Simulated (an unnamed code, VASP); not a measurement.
**One calculation of NaH, two programs**

INCAR

```
SYSTEM = NaH
PREC = Accurate ; ENCUT = 520
EDIFF = 1E-6 ; ISMEAR = 0
SIGMA = 0.1 ; LREAL = .False.
LASPH = .True. ; NELM = 80
ALGO = Normal ; ISIF = 2
LWAVE = .False. ; LCHARG = .False.
GGA = PE ; NBANDS = 16
```

KPOINTS

```
Automatic mesh
0
Gamma
  6 6 6
  0 0 0
```

Contents of POSCAR:

```
NaH
1.0
    1.7629648000      1.0178482000      6.1056991000
   -1.7629648000      1.0178482000      6.1056991000
    0.0000000000     -2.0356964000      6.1056991000
Na H
2 2
Direct
    0.2419950000      0.2419950000      0.2419950000
    0.4063420000      0.4063420000      0.4063420000
    0.0137680000      0.0137680000      0.0137680000
    0.5235300000      0.5235300000      0.5235300000
```

Input for the unnamed code:

```yaml
crystal:
  lattice:
    - [1.7629648, 1.0178482, 6.1056991]
    - [-1.7629648, 1.0178482, 6.1056991]
    - [0.0, -2.0356964, 6.1056991]
  atoms:
    - { symbol: Na, position: [0.241995, 0.241995, 0.241995] }
    - { symbol: Na, position: [0.406342, 0.406342, 0.406342] }
    - { symbol: H, position: [0.013768, 0.013768, 0.013768] }
    - { symbol: H, position: [0.52353, 0.52353, 0.52353] }
basis:
  ecutwfc: 420
kpoints:
  mp_grid: { grid: [6, 6, 6] }
hamiltonian:
  xc: pbe
scf:
  occupations: { method: gaussian, width: 0.1 }
  lower_state_search: "off"
output:
  forces: true
  stress: true
  eigenvalues: true
```

Alike in both runs: task single point; functional PBE; k mesh 6 × 6 × 6; occupations gaussian, width 0.1 eV; no spin polarisation.

|  | VASP | unnamed code |
| --- | --- | --- |
| version | VASP 6.6.1 | unnamed code |
| potentials or method | VASP PAW PBE potentials, release 64 (Na_pv, H) | scalar-relativistic, plane waves, PAW |
| plane-wave cutoff (eV) | 520 | 420 |
| valence electrons in the cell | 16 | 20 |

|  | VASP | unnamed code | unnamed code less VASP |
| --- | --- | --- | --- |
| gap on the k mesh at the Fermi level (eV) | 3.26 | 3.26 | +0.002 |
| least direct gap on the mesh (eV) | 3.77 | 3.77 | +0.001 |
| pressure (GPa) | 0.0 | 0.0 | +0.02 |

VASP's potentials hold 16 valence electrons a cell and the unnamed code's 20, so a difference there can come from the potentials and not from the codes.

Run times:

- unnamed code: 1.2 s of wall time on 1 thread of an Intel Xeon 6975P-C (Granite Rapids), started by `dft run input.yaml --threads 1 --pin off --max-ram 3072MiB --backend cpu --events-out ev --progress --plain --runs-dir out`.

Each run was timed once on a shared host, so it is rough. A run may also have computed things that aren't shown. The unnamed code was a development build. These times show the scale of the cost.
